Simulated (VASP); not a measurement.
# CsH (P6_3/mmc) in VASP: settings compared, part 2 of 2

VASP 6.6.1. The steps go on from the part before.

### 4 Single point, PBE

The input, INCAR:

```
ALGO     = Normal         # electronic algorithm
EDIFF    = 1E-6           # SCF threshold, eV
ENCUT    = 500            # plane-wave cutoff, eV
GGA      = PE             # functional
GGA_COMPAT= F            
ISIF     = 2              # what is computed and relaxed
ISMEAR   = 0              # smearing method
LASPH    = T              # aspherical terms in the spheres
LCHARG   = F              # write CHGCAR
LREAL    = F              # projectors in reciprocal space
LWAVE    = F              # write WAVECAR
NBANDS   = 18             # bands
NELM     = 120            # most SCF steps
PREC     = Accurate       # precision mode
SIGMA    = 0.01           # smearing width, eV
```

The input, KPOINTS:

```
k-points
0
Gamma
  6 6 4
```

The input, POSCAR:

```
CsH
1.0
    5.3393688854      0.0000000000      0.0000000000
   -2.6696844427      4.6240290949      0.0000000000
    0.0000000000      0.0000000000      6.3515752548
Cs H
2 2
Direct
    0.3333333333      0.6666666667      0.2500000000
    0.6666666667      0.3333333333      0.7500000000
    0.6666666667      0.3333333333      0.2500000000
    0.3333333333      0.6666666667      0.7500000000
```

Potentials or basis: VASP PAW PBE potentials, release 64 (Cs_sv, H).

On the command line:

```console
$ cat potpaw_PBE.64/Cs_sv/POTCAR potpaw_PBE.64/H/POTCAR > POTCAR
$ mpirun -np 1 vasp_std > vasp.out
```

OUTCAR:

```text
EDIFF = 1E-6
   ENCUT = 500
   GGA = PE
   ISIF = 2
   ISMEAR = 0
   LASPH = T
   LREAL = F
   NELM = 120
   PREC = Accurate

 ion  position               nearest neighbor table
   1  0.333  0.667  0.250-
   2  0.667  0.333  0.750-
   3  0.667  0.333  0.250-
   4  0.333  0.667  0.750-

  LATTYP: Found a hexagonal cell.
 ALAT       =     5.3393688854
 C/A-ratio  =     1.1895741596

  Lattice vectors:

 A1 = (   5.3393688854,   0.0000000000,   0.0000000000)
 A2 = (  -2.6696844427,   4.6240290949,   0.0000000000)
 A3 = (   0.0000000000,   0.0000000000,   6.3515752548)

Analysis of symmetry for initial positions (statically):
=====================================================================
 Subroutine PRICEL returns:
 Original cell was already a primitive cell.

 Routine SETGRP: Setting up the symmetry group for a
 hexagonal supercell.

 Subroutine GETGRP returns: Found 24 space group operations
 (whereof 12 operations were pure point group operations)
 out of a pool of 24 trial point group operations.

The static configuration has the point symmetry D_3d.
 The point group associated with its full space group is D_6h.

Analysis of symmetry for dynamics (positions and initial velocities):
=====================================================================
 Subroutine PRICEL returns:
 Original cell was already a primitive cell.

 Routine SETGRP: Setting up the symmetry group for a
 hexagonal supercell.

 Subroutine GETGRP returns: Found 24 space group operations
 (whereof 12 operations were pure point group operations)
 out of a pool of 24 trial point group operations.

The dynamic configuration has the point symmetry D_3d.
[... 115 lines left out ...]
   ISMEAR =     0;   SIGMA  =   0.01  broadening in eV -4-tet -1-fermi 0-gaus
   EFERMI_NEDOS =   21; number of points for ismear=-14 and -15
   IALGO  =     38    algorithm
   IMIX   =      4    mixing-type and parameters
     AMIX     =   0.40;   BMIX     =  1.00
     AMIX_MAG =   1.60;   BMIX_MAG =  1.00
  volume/ion in A,a.u.               =      39.20       264.56
  Fermi-wavevector in a.u.,A,eV,Ry     =   0.824051  1.557231  9.239177  0.679060
  Thomas-Fermi vector in A             =   1.935669
   LORBIT       =      0    0 simple, 1 ext, 2 COOP (PROOUT), +10 PAW based schemes
   GGA     = PE    functional components
   LHFCALC =     F    Hartree Fock is set to
   AEXX    =    0.0000 exact exchange contribution
   IVDW    =     0    specifies the selected vdW correction
   LEPSILON=     F    determine dielectric tensor
   LRPA    =     F    only Hartree local field effects (RPA)
 non-spin polarized calculation
 Gauss-broadening in eV      SIGMA  =   0.01
  energy-cutoff  :      500.00
  volume of cell :      156.82
 maximum number of plane-waves:      3997
 NGX is ok and might be reduce to    40
   NGX = 19   NGY = 19   NGZ = 23

 number of electron      19.9999997 magnetization

 Free energy of the ion-electron system (eV)
  ---------------------------------------------------
  ext. energy  EPLUGINS =         0.00000000
  ---------------------------------------------------
  free energy    TOTEN  =        -9.01437096 eV

  energy without entropy =       -9.01437096  energy(sigma->0) =       -9.01437096

 E-fermi :  -0.5865     XC(G=0):  -6.3479

 val. band max:       -0.6487934274   @ k =   0.3333   0.3333   0.5000
 cond. band min:       2.3069422777   @ k =   0.3333   0.0000   0.2500
 fundamental gap:      2.9557357051
 Fermi energy:        -0.5864739672

 k-point     1 :       0.0000    0.0000    0.0000
  band No.  band energies     occupation
      1     -21.8849      2.00000
      2     -21.7913      2.00000
      3      -8.9920      2.00000
      4      -8.7337      2.00000
      5      -8.7337      2.00000
      6      -8.5233      2.00000
[... 418 lines left out ...]
      5      -8.7281      2.00000
      6      -8.7281      2.00000
[... 10 lines left out ...]
     17       5.3702      0.00000
     18       5.3702      0.00000

------------------------ aborting loop because EDIFF is reached ----------------------------------------

  FORCE on cell =-STRESS in cart. coord.  units (eV):
  Direction    XX          YY          ZZ          XY          YZ          ZX
  --------------------------------------------------------------------------------------
  -------------------------------------------------------------------------------------
  Total        0.0388172      0.0388172      0.1685071     -0.0000000      0.0000000      0.0000000
  in kB        0.3965908      0.3965908      1.7216181     -0.0000000      0.0000000      0.0000000
  external PRESSURE =       0.8382666 kB  Pullay stress =       0.0000000 kB

 VOLUME and BASIS-vectors are now :
 -----------------------------------------------------------------------------
  energy-cutoff  :      500.00
  volume of cell :      156.82
      direct lattice vectors                 reciprocal lattice vectors
     5.339368885  0.000000000  0.000000000     0.187288052  0.108130808  0.000000000
    -2.669684443  4.624029095  0.000000000     0.000000000  0.216261615  0.000000000
     0.000000000  0.000000000  6.351575255     0.000000000  0.000000000  0.157441258

 POSITION                                       TOTAL-FORCE (eV/Angst)
 -----------------------------------------------------------------------------------
     -0.00000      3.08269      1.58789        -0.000000      0.000000      0.000000
      2.66968      1.54134      4.76368         0.000000     -0.000000      0.000000
      2.66968      1.54134      1.58789         0.000000      0.000000      0.000000
     -0.00000      3.08269      4.76368         0.000000      0.000000      0.000000
 -----------------------------------------------------------------------------------
    total drift:                               -0.000000      0.000000     -0.000000

  FREE ENERGIE OF THE ION-ELECTRON SYSTEM (eV)
  ---------------------------------------------------
  free  energy   TOTEN  =        -9.0143709559 eV

  energy  without entropy=       -9.0143709559  energy(sigma->0) =       -9.01437096
```

stdout:

```text
POSCAR found type information on POSCAR CsH
 POSCAR found :  2 types and       4 ions
 scaLAPACK will be used
 LDA part: xc-table for (Slater+PW92), standard interpolation
 POSCAR, INCAR and KPOINTS ok, starting setup
 FFT: planning ... GRIDC
 FFT: planning ... GRID_SOFT
 FFT: planning ... GRID
 WAVECAR not read
 entering main loop
```

Run time: 48 s. Hardware: 1 thread of Intel Xeon (Emerald Rapids), shared host; peak memory 0.26 GiB.

What came out:

| Item | Value |
| --- | --- |
| Free energy | -9.0144 eV |
| Pressure | 0.1 GPa |
| Band gap on the k mesh | 2.96 eV (least direct gap 3.08 eV) |

Levels at points of the mesh, in eV from the valence-band top:
| k point | band 8 | band 9 | band 10 | band 11 | band 12 | band 13 |
| --- | --- | --- | --- | --- | --- | --- |
| (0.00, 0.00, 0.00) | -7.71 | -1.30 | -0.78 | 4.19 | 4.48 | 4.48 |
| (0.50, 0.00, 0.00) | -7.85 | -0.57 | -0.45 | 3.02 | 3.95 | 4.58 |
| (0.00, 0.00, 0.50) | -7.98 | -0.59 | -0.59 | 4.23 | 4.23 | 4.26 |
| (0.50, 0.00, 0.50) | -7.80 | -0.08 | -0.08 | 3.00 | 3.00 | 4.88 |

Caveat: spin-orbit coupling is left out, which moves the levels of the heavy elements. A k mesh can miss the band edges.
